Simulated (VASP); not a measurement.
# CsAcSe2 (R-3m) in VASP: a series of runs

The runs below take CsAcSe2 through single point, relaxation of shape and atoms at fixed volume, with PBEsol.

All numbers are computed with VASP 6.6.1; they aren't measurements. Logs are shortened: lines on timing, memory, paths and dates and some standing lists are left out, and cuts for length are marked.

### Step 1. The cell of the first run

The structure is trigonal, space group R-3m (No. 166). Conventional cell: a = 4.569 Å, b = 4.569 Å, c = 24.784 Å, α = 90.00°, β = 90.00°, γ = 120.00°. Within 5.0 Å of Cs (site symmetry -3m) lie 6 Se at 3.63 Å and 6 Cs at 4.57 Å and 6 Ac at 4.90 Å. Ac (site symmetry -3m) has 6 Se at 3.11 Å within 4.1 Å. Within 4.3 Å of Se (site symmetry 3m) lie 3 Ac at 3.11 Å and 3 Cs at 3.63 Å and 3 Se at 4.21 Å.

### Step 2. Single point, PBEsol

Contents of INCAR:

```
ALGO = Normal ; EDIFF = 1E-7
ENCUT = 520 ; GGA = PS
ISIF = 2 ; ISMEAR = 0
LASPH = T ; LCHARG = F
LREAL = F ; LWAVE = F
NBANDS = 24 ; NELM = 100
PREC = Accurate ; SIGMA = 0.05
```

Contents of KPOINTS:

```
k-points
0
Gamma
  6 6 6
```

Contents of POSCAR:

```
CsAcSe2
1.0
    2.2844409059      1.3189225720      8.2611957088
   -2.2844409059      1.3189225720      8.2611957088
    0.0000000000     -2.6378451439      8.2611957088
Cs Ac Se
1 1 2
Direct
    0.5000000000      0.5000000000      0.5000000000
    0.0000000000      0.0000000000      0.0000000000
    0.2672225798      0.2672225798      0.2672225798
    0.7327774202      0.7327774202      0.7327774202
```

Potentials or basis: VASP PAW PBE potentials, release 64 (Cs_sv, Ac, Se).

On the command line:

```bash
$ cat potpaw_PBE.64/Cs_sv/POTCAR potpaw_PBE.64/Ac/POTCAR potpaw_PBE.64/Se/POTCAR > POTCAR
$ mpirun -np 1 vasp_std > vasp.out
```

OUTCAR:

```text
EDIFF = 1E-7
   ENCUT = 520
   GGA = PS
   ISIF = 2
   ISMEAR = 0
   LASPH = T
   LREAL = F
   NELM = 100
   PREC = Accurate

 ion  position               nearest neighbor table
   1  0.500  0.500  0.500-
   2  0.000  0.000  0.000-   4 3.11   3 3.11   4 3.11   4 3.11   3 3.11   3 3.11
   3  0.267  0.267  0.267-   2 3.11   2 3.11   2 3.11
   4  0.733  0.733  0.733-   2 3.11   2 3.11   2 3.11

  LATTYP: Found a trigonal (rhomboedric) cell.
 ALAT       =     8.6721151712
 COS(alpha) =     0.8612158793

  Lattice vectors:

 A1 = (   2.2844409059,   1.3189225720,   8.2611957088)
 A2 = (  -2.2844409059,   1.3189225720,   8.2611957088)
 A3 = (   0.0000000000,  -2.6378451439,   8.2611957088)

Analysis of symmetry for initial positions (statically):
=====================================================================
 Subroutine PRICEL returns:
 Original cell was already a primitive cell.

 Routine SETGRP: Setting up the symmetry group for a
 trigonal (rhombohedral) supercell.

 Subroutine GETGRP returns: Found 12 space group operations
 (whereof 12 operations were pure point group operations)
 out of a pool of 12 trial point group operations.

The static configuration has the point symmetry D_3d.

Analysis of symmetry for dynamics (positions and initial velocities):
=====================================================================
 Subroutine PRICEL returns:
 Original cell was already a primitive cell.

 Routine SETGRP: Setting up the symmetry group for a
 trigonal (rhombohedral) supercell.

 Subroutine GETGRP returns: Found 12 space group operations
 (whereof 12 operations were pure point group operations)
 out of a pool of 12 trial point group operations.

The dynamic configuration has the point symmetry D_3d.

 Subroutine INISYM returns: Found 12 space group operations
 (whereof 12 operations are pure point group operations),
 and found     1 'primitive' translations

----------------------------------------------------------------------------------------

                                     Primitive cell

  volume of cell :     149.3459

  direct lattice vectors                    reciprocal lattice vectors
     2.284440906  1.318922572  8.261195709     0.218871934  0.126365770  0.040349284
    -2.284440906  1.318922572  8.261195709    -0.218871934  0.126365770  0.040349284
     0.000000000 -2.637845144  8.261195709     0.000000000 -0.252731540  0.040349284

  length of vectors
     8.672115171  8.672115171  8.672115171     0.255932210  0.255932210  0.255932210

  position of ions in fractional coordinates (direct lattice)
     0.500000000  0.500000000  0.500000000
     0.000000000  0.000000000  0.000000000
     0.267222580  0.267222580  0.267222580
     0.732777420  0.732777420  0.732777420

  ion indices of the primitive-cell ions
   primitive index   ion index
                 1           1
                 2           2
                 3           3
                 4           4

----------------------------------------------------------------------------------------

 KPOINTS: k-points

Automatic generation of k-mesh.
 Grid dimensions read from file:
 generate k-points for:    6    6    6

 Generating k-lattice:

  Cartesian coordinates                     Fractional coordinates (reciprocal lattice)
     0.036478656  0.021060962  0.006724881     0.166666667 -0.000000000 -0.000000000
    -0.036478656  0.021060962  0.006724881    -0.000000000  0.166666667 -0.000000000
     0.000000000 -0.042121923  0.006724881    -0.000000000 -0.000000000  0.166666667

  Length of vectors
     0.042655368  0.042655368  0.042655368

  Shift w.r.t. Gamma in fractional coordinates (k-lattice)
     0.000000000  0.000000000  0.000000000

 Subroutine IBZKPT returns following result:
 ===========================================

 Found     32 irreducible k-points:

 Following reciprocal coordinates:
            Coordinates               Weight
  0.000000  0.000000  0.000000      1.000000
  0.166667 -0.000000  0.000000      6.000000
  0.333333 -0.000000  0.000000      6.000000
  0.500000 -0.000000  0.000000      3.000000
  0.166667  0.166667  0.000000      6.000000
  0.333333  0.166667  0.000000     12.000000
[... 16 lines left out ...]
  0.500000  0.500000  0.166667      6.000000
 -0.333333  0.500000  0.166667     12.000000
 [... further k-points ...]
   k-points           NKPTS =     32   k-points in BZ     NKDIM =     32   number of bands    NBANDS=     24
   number of dos      NEDOS =    301   number of ions     NIONS =      4
   total plane-waves  NPLWV = 262144
   dimension x,y,z NGX =    64 NGY =   64 NGZ =   64
   dimension x,y,z NGXF=   128 NGYF=  128 NGZF=  128
   ions per type =               1   1   2
   NGX,Y,Z   is equivalent  to a cutoff of  12.27, 12.27, 12.27 a.u.
   NGXF,Y,Z  is equivalent  to a cutoff of  24.54, 24.54, 24.54 a.u.
 SYSTEM =  unknown system
   PREC   = accura    normal or accurate (medium, high low for compatibility)
   ISTART =      0    job   : 0-new  1-cont  2-samecut
   ICHARG =      2    charge: 1-file 2-atom 10-const
   ISPIN  =      1    spin polarized calculation?
   LNONCOLLINEAR =      F non collinear calculations
   LSORBIT =      F    spin-orbit coupling
   LASPH  =      T    aspherical Exc in radial PAW
   ENCUT  =  520.0 eV  38.22 Ry    6.18 a.u.  16.12 16.12 16.12*2*pi/ulx,y,z
   NELM   =    100;   NELMIN=  2; NELMDL= -5     # of ELM steps
   EDIFF  = 0.1E-06   stopping-criterion for ELM
   LREAL  =      F    real-space projection
   EDIFFG = 0.1E-05   stopping-criterion for IOM
   NSW    =      0    number of steps for IOM
   IBRION =     -1    ionic relax: 0-MD 1-quasi-New 2-CG
   NFREE  =      0    steps in history (QN), initial steepest desc. (CG)
   ISIF   =      2    stress and relaxation
   ISYM   =      2    0-nonsym 1-usesym 2-fastsym
   POTIM  = 0.5000    time-step for ionic-motion
   TEBEG  =    0.0;   TEEND  =   0.0 temperature during run
   PSTRESS=    0.0 pullay stress
   NELECT =      32.0000    total number of electrons
   NUPDOWN=      -1.0000    fix difference up-down
   EMIN   =  10.00;   EMAX   =-10.00  energy-range for DOS
[... 5 lines left out ...]
     AMIX     =   0.40;   BMIX     =  1.00
     AMIX_MAG =   1.60;   BMIX_MAG =  1.00
  volume/ion in A,a.u.               =      37.34       251.96
  Fermi-wavevector in a.u.,A,eV,Ry     =   0.979626  1.851225 13.057067  0.959667
  Thomas-Fermi vector in A             =   2.110494
   LORBIT       =      0    0 simple, 1 ext, 2 COOP (PROOUT), +10 PAW based schemes
   GGA     = PS    functional components
   LHFCALC =     F    Hartree Fock is set to
   AEXX    =    0.0000 exact exchange contribution
   IVDW    =     0    specifies the selected vdW correction
   LEPSILON=     F    determine dielectric tensor
   LRPA    =     F    only Hartree local field effects (RPA)
 non-spin polarized calculation
 Gauss-broadening in eV      SIGMA  =   0.05
  energy-cutoff  :      520.00
  volume of cell :      149.35
 maximum number of plane-waves:      4075
   NGX = 33   NGY = 33   NGZ = 33

 number of electron      31.9999999 magnetization

 Free energy of the ion-electron system (eV)
  ---------------------------------------------------
  ext. energy  EPLUGINS =         0.00000000
  ---------------------------------------------------
  free energy    TOTEN  =       -20.26914819 eV

  energy without entropy =      -20.26914819  energy(sigma->0) =      -20.26914819

 E-fermi :   2.1331     XC(G=0):  -8.6684

 val. band max:        1.8825598197   @ k =   0.0000   0.0000   0.0000
 cond. band min:       4.1350790385   @ k =   0.5000   0.5000   0.0000
 fundamental gap:      2.2525192189
 Fermi energy:         2.1330736349

 k-point     1 :       0.0000    0.0000    0.0000
  band No.  band energies     occupation
      1     -31.7628      2.00000
      2     -18.7025      2.00000
      3     -11.9808      2.00000
      4     -11.4237      2.00000
      5     -11.4237      2.00000
      6      -9.0942      2.00000
[... 16 lines left out ...]
     23       7.1980      0.00000
     24       7.5325      0.00000

 k-point     2 :       0.1667   -0.0000    0.0000
  band No.  band energies     occupation
      1     -31.7596      2.00000
      2     -18.6904      2.00000
      3     -11.9110      2.00000
      4     -11.6420      2.00000
      5     -11.4491      2.00000
      6      -8.8544      2.00000
[... 16 lines left out ...]
     23       7.3687      0.00000
     24       8.0702      0.00000

 k-point     3 :       0.3333   -0.0000    0.0000
  band No.  band energies     occupation
      1     -31.7531      2.00000
      2     -18.6659      2.00000
      3     -12.0154      2.00000
      4     -11.7228      2.00000
      5     -11.4993      2.00000
      6      -8.8099      2.00000
[... 16 lines left out ...]
     23       7.8744      0.00000
     24       8.3114      0.00000

 k-point     4 :       0.5000   -0.0000    0.0000
  band No.  band energies     occupation
      1     -31.7499      2.00000
      2     -18.6536      2.00000
      3     -12.1587      2.00000
      4     -11.6322      2.00000
      5     -11.5239      2.00000
      6      -8.9626      2.00000
[... 16 lines left out ...]
     23       7.7882      0.00000
     24       8.3909      0.00000

 k-point     5 :       0.1667    0.1667    0.0000
  band No.  band energies     occupation
      1     -31.7596      2.00000
      2     -18.6904      2.00000
      3     -11.9102      2.00000
      4     -11.6425      2.00000
      5     -11.4491      2.00000
      6      -8.8688      2.00000
[... 451 lines left out ...]
 k-point    22 :      -0.1667    0.3333    0.1667
  band No.  band energies     occupation
      1     -31.7499      2.00000
      2     -18.6536      2.00000
      3     -12.0640      2.00000
      4     -11.6885      2.00000
      5     -11.6082      2.00000
      6      -8.7412      2.00000
[... 16 lines left out ...]
     23       7.9165      0.00000
     24       8.1622      0.00000

 k-point    23 :       0.5000    0.5000    0.1667
  band No.  band energies     occupation
      1     -31.7531      2.00000
      2     -18.6659      2.00000
      3     -12.0171      2.00000
      4     -11.7225      2.00000
      5     -11.4993      2.00000
      6      -8.7788      2.00000
[... 16 lines left out ...]
     23       7.9617      0.00000
     24       8.0045      0.00000

 k-point    24 :      -0.3333    0.5000    0.1667
  band No.  band energies     occupation
      1     -31.7499      2.00000
      2     -18.6536      2.00000
      3     -12.0649      2.00000
      4     -11.6892      2.00000
      5     -11.6078      2.00000
      6      -8.7336      2.00000
[... 16 lines left out ...]
     23       7.9078      0.00000
     24       8.3771      0.00000

 [... further k-points ...]

------------------------ aborting loop because EDIFF is reached ----------------------------------------

  FORCE on cell =-STRESS in cart. coord.  units (eV):
  Direction    XX          YY          ZZ          XY          YZ          ZX
  --------------------------------------------------------------------------------------
  -------------------------------------------------------------------------------------
  Total        0.0560057      0.0560057      0.0707261      0.0000000      0.0000000      0.0000000
  in kB        0.6008265      0.6008265      0.7587469      0.0000000      0.0000000      0.0000000
  external PRESSURE =       0.6534666 kB  Pullay stress =       0.0000000 kB

 VOLUME and BASIS-vectors are now :
 -----------------------------------------------------------------------------
  energy-cutoff  :      520.00
  volume of cell :      149.35
      direct lattice vectors                 reciprocal lattice vectors
     2.284440906  1.318922572  8.261195709     0.218871934  0.126365770  0.040349284
    -2.284440906  1.318922572  8.261195709    -0.218871934  0.126365770  0.040349284
     0.000000000 -2.637845144  8.261195709     0.000000000 -0.252731540  0.040349284

 POSITION                                       TOTAL-FORCE (eV/Angst)
 -----------------------------------------------------------------------------------
      0.00000      0.00000     12.39179         0.000000      0.000000     -0.000000
      0.00000      0.00000      0.00000        -0.000000      0.000000     -0.000000
      0.00000      0.00000      6.62273         0.000000     -0.000000     -0.000556
      0.00000      0.00000     18.16085         0.000000      0.000000      0.000556
 -----------------------------------------------------------------------------------
    total drift:                                0.000000      0.000000     -0.000000

  FREE ENERGIE OF THE ION-ELECTRON SYSTEM (eV)
  ---------------------------------------------------
  free  energy   TOTEN  =       -20.2691481892 eV

  energy  without entropy=      -20.2691481892  energy(sigma->0) =      -20.26914819
```

Run time: 4.7 min. Hardware: 1 thread of AMD EPYC 9R45 (Zen 5), shared host; peak memory 0.62 GiB.

What came out:

```yaml
Free_energy: -20.2691 eV
Pressure: 0.1 GPa
Band_gap_on_the_k_mesh: 2.25 eV (least direct gap 2.41 eV)
```

Caveat: the PAW data sets were made with another functional, which shifts forces and pressure a little; spin-orbit coupling is left out, which moves the levels of the heavy elements.

### Step 3. Single point, PBEsol

Contents of INCAR:

```
SYSTEM = CsAcSe2
ALGO     = Normal         ! electronic algorithm
EDIFF    = 1E-7           ! SCF threshold, eV
ENCUT    = 520            ! plane-wave cutoff, eV
GGA      = PS             ! functional
ISIF     = 2              ! what is computed and relaxed
ISMEAR   = 0              ! smearing method
LASPH    = .TRUE.         ! aspherical terms in the spheres
LCHARG   = .TRUE.         ! write CHGCAR
LELF     = .TRUE.         ! ELF
LREAL    = .FALSE.        ! projectors in reciprocal space
LVHAR    = .TRUE.       
LWAVE    = .FALSE.        ! write WAVECAR
NBANDS   = 24             ! bands
NELM     = 100            ! most SCF steps
PREC     = Accurate       ! precision mode
SIGMA    = 0.05           ! smearing width, eV
```

Contents of KPOINTS:

```
k-points
0
G
  6 6 6
  0 0 0
```

Contents of POSCAR:

```
CsAcSe2
1.0
    2.2857742375      1.3196923713      8.2572771761
   -2.2857742375      1.3196923713      8.2572771761
    0.0000000000     -2.6393847426      8.2572771761
Cs Ac Se
1 1 2
Direct
    0.5000000000      0.5000000000      0.5000000000
    0.0000000000      0.0000000000      0.0000000000
    0.2672083770      0.2672083770      0.2672083770
    0.7327916230      0.7327916230      0.7327916230
```

Potentials or basis: VASP PAW PBE potentials, release 64 (Cs_sv, Ac, Se).

On the command line:

```bash
$ cat potpaw_PBE.64/Cs_sv/POTCAR potpaw_PBE.64/Ac/POTCAR potpaw_PBE.64/Se/POTCAR > POTCAR
$ mpirun -np 1 vasp_std > vasp.out
```

OUTCAR:

```text
SYSTEM = CsAcSe2
   EDIFF = 1E-7
   ENCUT = 520
   GGA = PS
   ISIF = 2
   ISMEAR = 0
   LASPH = .TRUE.
   LREAL = .FALSE.
   NELM = 100
   PREC = Accurate

 ion  position               nearest neighbor table
   1  0.500  0.500  0.500-
   2  0.000  0.000  0.000-   4 3.11   3 3.11   4 3.11   4 3.11   3 3.11   3 3.11
   3  0.267  0.267  0.267-   2 3.11   2 3.11   2 3.11
   4  0.733  0.733  0.733-   2 3.11   2 3.11   2 3.11

  LATTYP: Found a trigonal (rhomboedric) cell.
 ALAT       =     8.6688510301
 COS(alpha) =     0.8609491708

  Lattice vectors:

 A1 = (   2.2857742375,   1.3196923713,   8.2572771761)
 A2 = (  -2.2857742375,   1.3196923713,   8.2572771761)
 A3 = (   0.0000000000,  -2.6393847426,   8.2572771761)

Analysis of symmetry for initial positions (statically):
=====================================================================
 Subroutine PRICEL returns:
 Original cell was already a primitive cell.

 Routine SETGRP: Setting up the symmetry group for a
 trigonal (rhombohedral) supercell.

 Subroutine GETGRP returns: Found 12 space group operations
[... 167 lines left out ...]
  energy without entropy =      -20.26915432  energy(sigma->0) =      -20.26915432

 E-fermi :   2.1349     XC(G=0):  -8.6655

 val. band max:        1.8772117249   @ k =   0.0000   0.0000   0.0000
 cond. band min:       4.1312969182   @ k =   0.5000   0.5000  -0.0000
 fundamental gap:      2.2540851933
 Fermi energy:         2.1348586387

 k-point     1 :       0.0000    0.0000    0.0000
  band No.  band energies     occupation
      1     -31.7723      2.00000
      2     -18.7044      2.00000
      3     -11.9869      2.00000
      4     -11.4326      2.00000
      5     -11.4326      2.00000
      6      -9.0971      2.00000
[... 637 lines left out ...]
     23       7.9047      0.00000
     24       8.3669      0.00000

 [... further k-points ...]

------------------------ aborting loop because EDIFF is reached ----------------------------------------

  FORCE on cell =-STRESS in cart. coord.  units (eV):
  Direction    XX          YY          ZZ          XY          YZ          ZX
  --------------------------------------------------------------------------------------
  -------------------------------------------------------------------------------------
  Total        0.0137994      0.0137994      0.0635687     -0.0000000      0.0000000      0.0000000
  in kB        0.1479367      0.1479367      0.6814909     -0.0000000      0.0000000      0.0000000
  external PRESSURE =       0.3257881 kB  Pullay stress =       0.0000000 kB

 VOLUME and BASIS-vectors are now :
 -----------------------------------------------------------------------------
  energy-cutoff  :      520.00
  volume of cell :      149.45
      direct lattice vectors                 reciprocal lattice vectors
     2.285774238  1.319692371  8.257277176     0.218744263  0.126292059  0.040368432
    -2.285774238  1.319692371  8.257277176    -0.218744263  0.126292059  0.040368432
     0.000000000 -2.639384743  8.257277176     0.000000000 -0.252584118  0.040368432

 POSITION                                       TOTAL-FORCE (eV/Angst)
 -----------------------------------------------------------------------------------
      0.00000      0.00000     12.38592        -0.000000      0.000000     -0.000000
      0.00000      0.00000      0.00000         0.000000      0.000000     -0.000000
      0.00000      0.00000      6.61924         0.000000      0.000000      0.004927
      0.00000      0.00000     18.15259         0.000000     -0.000000     -0.004927
 -----------------------------------------------------------------------------------
    total drift:                                0.000000      0.000000     -0.000000

  FREE ENERGIE OF THE ION-ELECTRON SYSTEM (eV)
  ---------------------------------------------------
  free  energy   TOTEN  =       -20.2691543228 eV

  energy  without entropy=      -20.2691543228  energy(sigma->0) =      -20.26915432
```

It took 4.9 min on 1 thread of AMD EPYC 9R45 (Zen 5), shared host; peak memory 0.62 GiB.

What came out:

- Free energy: -20.2692 eV
- Pressure: 0.0 GPa
- Largest force: 0.005 eV/Å
- Band gap on the k mesh: 2.25 eV (least direct gap 2.41 eV)

Forces on the atoms (eV/Å):
```
Cs   0.000  0.000  0.000
Ac   0.000  0.000  0.000
Se   0.000  0.000  0.005
Se   0.000  0.000 -0.005
```

Levels at points of the mesh, in eV from the valence-band top:
```tsv
k point	band 14	band 15	band 16	band 17	band 18	band 19
(0.00, 0.00, 0.00)	-0.12	0.00	0.00	2.91	3.59	3.66
(0.50, 0.00, 0.00)	-0.76	-0.61	-0.33	2.84	3.65	5.13
(0.50, 0.50, 0.00)	-0.59	-0.17	-0.16	2.25	4.78	4.93
(0.50, 0.50, 0.50)	-0.80	-0.12	-0.12	3.56	3.69	3.80
```

Caveat: the PAW data sets were made with another functional, which shifts forces and pressure a little; spin-orbit coupling is left out, which moves the levels of the heavy elements.

(Continued in part 2 of 2.)
